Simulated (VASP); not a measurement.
# Fe (P4/nmm) in VASP: a series of runs

Runs on Fe. Level: LDA. Tasks: single point.

Everything below comes from runs of VASP 6.6.1. Logs are shortened: lines on timing, memory, paths and dates and some standing lists are left out, and cuts for length are marked.

## Step 1: The cell of the first run

The structure is tetragonal, space group P4/nmm (No. 129). Conventional cell: a = 2.866 Å, b = 2.866 Å, c = 2.866 Å, α = 90.00°, β = 90.00°, γ = 90.00°. Fe (site symmetry 4mm) has 14 Fe at 2.45 to 2.87 Å within 3.2 Å.

## Step 2: Single point, LDA, non-collinear spin, typed start

Contents of INCAR:

```
SYSTEM = Fe
PREC = Accurate
ENCUT = 600
EDIFF = 1E-6
ISMEAR = -1
SIGMA = 0.27211386245988
LREAL = .FALSE.
LASPH = .TRUE.
NELM = 200
ALGO = Normal
ISIF = 2
LWAVE = .FALSE.
LCHARG = .FALSE.
LNONCOLLINEAR = .TRUE.
MAGMOM = 0 0 2 0.894 0 1.789
LORBIT = 11
LMAXMIX = 4
GGA = CA
NBANDS = 28
GGA_COMPAT = .FALSE.
```

Contents of KPOINTS:

```
regular mesh
0
G
  2 2 2
  0 0 0
```

Contents of POSCAR:

```
Fe
1.0
    2.8660000000      0.0000000000      0.0000000000
    0.0000000000      2.8660000000      0.0000000000
    0.0000000000      0.0000000000      2.8660000000
Fe
2
Direct
    0.0000000000      0.0000000000      0.0000000000
    0.5200000000      0.5000000000      0.5000000000
```

Potentials or basis: VASP PAW LDA potentials, release 64 (Fe).

The run is started by

```sh
> cat potpaw_LDA.64/Fe/POTCAR > POTCAR
> mpirun -np 1 vasp_ncl > vasp.out
```

OUTCAR:

```text
SYSTEM = Fe
   PREC = Accurate
   ENCUT = 600
   EDIFF = 1E-6
   ISMEAR = -1
   LREAL = .FALSE.
   LASPH = .TRUE.
   NELM = 200
   ISIF = 2
   LNONCOLLINEAR = .TRUE.
   LORBIT = 11
   GGA = CA

 ion  position               nearest neighbor table
   1  0.000  0.000  0.000-   2 2.45   2 2.45   2 2.45   2 2.45   2 2.52   2 2.52   2 2.52   2 2.52

   2  0.520  0.500  0.500-   1 2.45   1 2.45   1 2.45   1 2.45   1 2.52   1 2.52   1 2.52   1 2.52

  LATTYP: Found a simple cubic cell.
 ALAT       =     2.8660000000

  Lattice vectors:

 A1 = (   2.8660000000,   0.0000000000,   0.0000000000)
 A2 = (   0.0000000000,   2.8660000000,   0.0000000000)
 A3 = (   0.0000000000,   0.0000000000,   2.8660000000)

Analysis of symmetry for initial positions (statically):
=====================================================================
 Subroutine PRICEL returns:
 Original cell was already a primitive cell.

 Routine SETGRP: Setting up the symmetry group for a
 simple cubic supercell.

 Subroutine GETGRP returns: Found 16 space group operations
 (whereof  8 operations were pure point group operations)
 out of a pool of 48 trial point group operations.

The static configuration has the point symmetry C_4v.
 The point group associated with its full space group is D_4h.

Analysis of symmetry for dynamics (positions and initial velocities):
=====================================================================
 Subroutine PRICEL returns:
 Original cell was already a primitive cell.

 Routine SETGRP: Setting up the symmetry group for a
 simple cubic supercell.

 Subroutine GETGRP returns: Found 16 space group operations
 (whereof  8 operations were pure point group operations)
 out of a pool of 48 trial point group operations.

The dynamic configuration has the point symmetry C_4v.
 The point group associated with its full space group is D_4h.

Analysis of structural, dynamic, and magnetic symmetry:
=====================================================================
 Subroutine PRICEL returns:
 Original cell was already a primitive cell.

 Routine SETGRP: Setting up the symmetry group for a
 simple cubic supercell.

 Subroutine GETGRP returns: Found  1 space group operations
 (whereof  1 operations were pure point group operations)
 out of a pool of 48 trial point group operations.

The overall configuration has the point symmetry C_1 .

 Subroutine INISYM returns: Found  1 space group operations
 (whereof  1 operations are pure point group operations),
[... 107 lines left out ...]
   IVDW    =     0    specifies the selected vdW correction
   LEPSILON=     F    determine dielectric tensor
   LRPA    =     F    only Hartree local field effects (RPA)
  energy-cutoff  :      600.00
  volume of cell :       23.54
 maximum number of plane-waves:      1680
 NGX is ok and might be reduce to    24

 number of electron      15.9999992 magnetization       0.8727976     -0.0000124      3.6955428

 number of electron      15.9999992 magnetization       0.8812416      0.0000356      3.7290801

 Free energy of the ion-electron system (eV)
  ---------------------------------------------------
  ext. energy  EPLUGINS =         0.00000000
  ---------------------------------------------------
  free energy    TOTEN  =       -16.81318738 eV

  energy without entropy =      -15.78751320  energy(sigma->0) =      -16.30035029

 E-fermi :   5.7253     XC(G=0): -13.2041

 val. band max:        5.6764847927   @ k =   0.5000   0.0000   0.5000
 cond. band min:       5.8068170820   @ k =   0.0000   0.0000   0.5000
 fundamental gap:      0.1303322893
 Fermi energy:         5.7252920427

 k-point     1 :       0.0000    0.0000    0.0000
  band No.  band energies     occupation
      1      -3.0854      1.00000
      2      -2.5361      1.00000
      3       0.9082      1.00000
      4       0.9219      1.00000
      5       2.3340      1.00000
      6       2.3493      1.00000
[... 237 lines left out ...]
     27      14.4724      0.00000
     28      14.4724      0.00000

------------------------ aborting loop because EDIFF is reached ----------------------------------------

  FORCE on cell =-STRESS in cart. coord.  units (eV):
  Direction    XX          YY          ZZ          XY          YZ          ZX
  --------------------------------------------------------------------------------------
  -------------------------------------------------------------------------------------
  Total       -1.9176691     -1.8826781     -1.8826549     -0.0000003     -0.0000037      0.0000004
  in kB     -130.5135775   -128.1321417   -128.1305648     -0.0000174     -0.0002496      0.0000266
  external PRESSURE =    -128.9254280 kB  Pullay stress =       0.0000000 kB

 VOLUME and BASIS-vectors are now :
 -----------------------------------------------------------------------------
  energy-cutoff  :      600.00
  volume of cell :       23.54
      direct lattice vectors                 reciprocal lattice vectors
     2.866000000  0.000000000  0.000000000     0.348918353  0.000000000  0.000000000
     0.000000000  2.866000000  0.000000000     0.000000000  0.348918353  0.000000000
     0.000000000  0.000000000  2.866000000     0.000000000  0.000000000  0.348918353

 POSITION                                       TOTAL-FORCE (eV/Angst)
 -----------------------------------------------------------------------------------
      0.00000      0.00000      0.00000         0.158195     -0.000000     -0.000000
      1.49032      1.43300      1.43300        -0.158195      0.000000      0.000000
 -----------------------------------------------------------------------------------
    total drift:                               -0.000048     -0.000002     -0.000000

  FREE ENERGIE OF THE ION-ELECTRON SYSTEM (eV)
  ---------------------------------------------------
  free  energy   TOTEN  =       -16.8131873789 eV

  energy  without entropy=      -15.7875132002  energy(sigma->0) =      -16.30035029

 total charge

# of ion       s       p       d       tot
------------------------------------------
    1        0.461   0.491   6.282   7.234
    2        0.461   0.491   6.282   7.234
--------------------------------------------------
tot          0.921   0.983  12.565  14.468

 magnetization (x)

# of ion       s       p       d       tot
------------------------------------------
    1       -0.002   0.020   0.147   0.165
    2        0.004   0.026   0.651   0.681
--------------------------------------------------
tot          0.002   0.046   0.797   0.845

 magnetization (y)

# of ion       s       p       d       tot
------------------------------------------
    1        0.000   0.000   0.000   0.000
    2       -0.000  -0.000  -0.000  -0.000
--------------------------------------------------
tot          0.000   0.000   0.000   0.000

 magnetization (z)

# of ion       s       p       d       tot
------------------------------------------
    1        0.005   0.098   1.747   1.850
    2        0.004   0.096   1.628   1.728
--------------------------------------------------
tot          0.009   0.194   3.375   3.577
```

OSZICAR:

```text
N       E                     dE             d eps       ncg     rms          rms(c)
[... 38 lines left out ...]
DAV:  39    -0.168131984567E+02   -0.31935E-04   -0.40253E-05   564   0.175E-01    0.216E-03
DAV:  40    -0.168131994608E+02   -0.10041E-05   -0.15904E-06   360   0.116E-02    0.205E-03
DAV:  41    -0.168132041748E+02   -0.47140E-05   -0.82945E-07   224   0.239E-02    0.207E-03
DAV:  42    -0.168132021637E+02    0.20111E-05   -0.20945E-07   224   0.131E-02    0.214E-03
DAV:  43    -0.168131999502E+02    0.22135E-05   -0.16784E-07   224   0.112E-02    0.196E-03
DAV:  44    -0.168131868202E+02    0.13130E-04   -0.70047E-06   404   0.711E-02    0.178E-03
DAV:  45    -0.168131873789E+02   -0.55873E-06   -0.24888E-07   224   0.555E-03
   1 F= -.16813187E+02 E0= -.16300350E+02  d E =-.102567E+01  mag=     0.8815     0.0000     3.7302
```

Wall time 29 s (1 thread of Intel Xeon 8481C, shared host); peak memory 0.18 GiB.

What came out:

```yaml
Free_energy: -16.8132 eV
Pressure: -12.9 GPa
Largest_force: 0.158 eV/Å
Band_gap_on_the_k_mesh: zero (bands 16 and 17 overlap by 0.86 eV)
Net_moment: 3.83 μB per cell
Valence_electrons_inside_the_program's_atomic_spheres: Fe 7.23
```

Forces in eV/Å, atoms in the order of the input:
```
Fe   0.158  0.000  0.000
Fe  -0.158  0.000  0.000
```

Stress tensor (GPa, compression positive):
```
-13.05   0.00   0.00
  0.00 -12.81   0.00
  0.00   0.00 -12.81
```

Levels at points of the mesh, in eV from the Fermi level:
```
           k point  band 13  band 14  band 15  band 16  band 17  band 18
(0.00, 0.00, 0.00)    -0.88    -0.88     0.12     0.12     0.14     0.89
(0.50, 0.00, 0.00)    -1.09    -0.95    -0.48    -0.48    -0.47    -0.47
(0.00, 0.50, 0.00)    -1.08    -1.08    -0.51    -0.51    -0.43    -0.43
(0.00, 0.00, 0.50)    -1.08    -1.08    -0.51    -0.51    -0.43    -0.43
(0.50, 0.50, 0.00)    -0.05    -0.05     0.39     0.39     0.44     0.44
(0.00, 0.50, 0.50)    -0.07    -0.07     0.37     0.37     0.48     0.48
(0.50, 0.00, 0.50)    -0.05    -0.05     0.39     0.39     0.44     0.44
(0.50, 0.50, 0.50)    -0.81    -0.81    -0.80    -0.80     1.19     1.19
```

Moments on the atoms (μB; x, y, z):
```
Fe  0.17 0.00 1.85
Fe  0.68 0.00 1.73
```

Caveat: the k points lie up to 1.10 Å⁻¹ apart, too coarse for converged energies and pressures of a metal; so wide a smearing shifts energies and pressures.

## Step 3: Single point, LDA, non-collinear spin, typed start

Contents of INCAR:

```
SYSTEM = Fe
PREC = Accurate ; ENCUT = 600
EDIFF = 1E-6 ; ISMEAR = -1
SIGMA = 0.27211386245988 ; LREAL = .FALSE.
LASPH = .TRUE. ; NELM = 200
ALGO = Normal ; ISIF = 2
LWAVE = .FALSE. ; LCHARG = .FALSE.
LNONCOLLINEAR = .TRUE. ; MAGMOM = 0 0 2 1.147 0 1.638
LORBIT = 11 ; LMAXMIX = 4
NBANDS = 28 ; GGA_COMPAT = .FALSE.
```

Contents of KPOINTS:

```
Automatic mesh
0
G
  2 2 2
  0 0 0
```

POSCAR is that of step 2.

Potentials or basis: VASP PAW LDA potentials, release 64 (Fe).

The run is started by

```sh
> cat potpaw_LDA.64/Fe/POTCAR > POTCAR
> mpirun -np 1 vasp_ncl > vasp.out
```

OUTCAR:

```text
SYSTEM = Fe
   PREC = Accurate
   ENCUT = 600
   EDIFF = 1E-6
   ISMEAR = -1
   LREAL = .FALSE.
   LASPH = .TRUE.
   NELM = 200
   ISIF = 2
   LNONCOLLINEAR = .TRUE.
   LORBIT = 11

 ion  position               nearest neighbor table
   1  0.000  0.000  0.000-   2 2.45   2 2.45   2 2.45   2 2.45   2 2.52   2 2.52   2 2.52   2 2.52

   2  0.520  0.500  0.500-   1 2.45   1 2.45   1 2.45   1 2.45   1 2.52   1 2.52   1 2.52   1 2.52

  LATTYP: Found a simple cubic cell.
 ALAT       =     2.8660000000

  Lattice vectors:

 A1 = (   2.8660000000,   0.0000000000,   0.0000000000)
 A2 = (   0.0000000000,   2.8660000000,   0.0000000000)
 A3 = (   0.0000000000,   0.0000000000,   2.8660000000)

Analysis of symmetry for initial positions (statically):
=====================================================================
 Subroutine PRICEL returns:
 Original cell was already a primitive cell.

 Routine SETGRP: Setting up the symmetry group for a
 simple cubic supercell.

 Subroutine GETGRP returns: Found 16 space group operations
[... 424 lines left out ...]
  Total       -1.9200288     -1.8851332     -1.8851110     -0.0000001     -0.0000003      0.0000003
  in kB     -130.6741766   -128.2992333   -128.2977226     -0.0000057     -0.0000170      0.0000196
  external PRESSURE =    -129.0903775 kB  Pullay stress =       0.0000000 kB

 VOLUME and BASIS-vectors are now :
 -----------------------------------------------------------------------------
  energy-cutoff  :      600.00
  volume of cell :       23.54
      direct lattice vectors                 reciprocal lattice vectors
     2.866000000  0.000000000  0.000000000     0.348918353  0.000000000  0.000000000
     0.000000000  2.866000000  0.000000000     0.000000000  0.348918353  0.000000000
     0.000000000  0.000000000  2.866000000     0.000000000  0.000000000  0.348918353

 POSITION                                       TOTAL-FORCE (eV/Angst)
 -----------------------------------------------------------------------------------
      0.00000      0.00000      0.00000         0.157623     -0.000000     -0.000000
      1.49032      1.43300      1.43300        -0.157623      0.000000      0.000000
 -----------------------------------------------------------------------------------
    total drift:                               -0.000053      0.000001     -0.000001

  FREE ENERGIE OF THE ION-ELECTRON SYSTEM (eV)
  ---------------------------------------------------
  free  energy   TOTEN  =       -16.8132912839 eV

  energy  without entropy=      -15.7872826635  energy(sigma->0) =      -16.30028697

 total charge

# of ion       s       p       d       tot
------------------------------------------
    1        0.460   0.491   6.282   7.234
    2        0.460   0.491   6.282   7.234
--------------------------------------------------
tot          0.921   0.983  12.565  14.468

 magnetization (x)

# of ion       s       p       d       tot
------------------------------------------
    1       -0.001   0.027   0.299   0.325
    2        0.004   0.033   0.746   0.783
--------------------------------------------------
tot          0.003   0.060   1.046   1.108

 magnetization (y)

# of ion       s       p       d       tot
------------------------------------------
    1        0.000   0.000   0.000   0.000
    2       -0.000   0.000  -0.000  -0.000
--------------------------------------------------
tot          0.000   0.000   0.000   0.000

 magnetization (z)

# of ion       s       p       d       tot
------------------------------------------
    1        0.005   0.096   1.726   1.827
    2        0.003   0.094   1.585   1.682
--------------------------------------------------
tot          0.008   0.190   3.311   3.509
```

OSZICAR:

```text
N       E                     dE             d eps       ncg     rms          rms(c)
[... 32 lines left out ...]
DAV:  33    -0.168133157639E+02   -0.19364E-05   -0.86373E-07   320   0.116E-02    0.934E-04
DAV:  34    -0.168133002242E+02    0.15540E-04   -0.12098E-05   472   0.954E-02    0.357E-04
DAV:  35    -0.168132978151E+02    0.24091E-05   -0.80415E-07   264   0.163E-02    0.544E-04
DAV:  36    -0.168132944398E+02    0.33754E-05   -0.57026E-07   224   0.181E-02    0.519E-04
DAV:  37    -0.168132954787E+02   -0.10390E-05   -0.22069E-07   224   0.105E-02    0.412E-04
DAV:  38    -0.168132914161E+02    0.40626E-05   -0.85730E-07   224   0.255E-02    0.252E-04
DAV:  39    -0.168132912839E+02    0.13219E-06   -0.19548E-07   240   0.351E-03
   1 F= -.16813291E+02 E0= -.16300287E+02  d E =-.102601E+01  mag=     1.1553     0.0001     3.6579
```

It took 24 s on 1 thread of Intel Xeon 8481C, shared host; peak memory 0.18 GiB.

Results:

- Free energy: -16.8133 eV
- Pressure: -12.9 GPa
- Largest force: 0.158 eV/Å
- Band gap on the k mesh: zero (bands 16 and 17 overlap by 0.86 eV)
- Net moment: 3.84 μB per cell
- Valence electrons inside the program's atomic spheres: Fe 7.23

Forces on the atoms (eV/Å):
```
Fe   0.158  0.000  0.000
Fe  -0.158  0.000  0.000
```

Moments on the atoms (μB; x, y, z):
```
Fe  0.33 0.00 1.83
Fe  0.78 0.00 1.68
```

Caveat: the k points lie up to 1.10 Å⁻¹ apart, too coarse for converged energies and pressures of a metal; so wide a smearing shifts energies and pressures.

The gap in the log of VASP goes by the Fermi energy; the results here count the filled bands.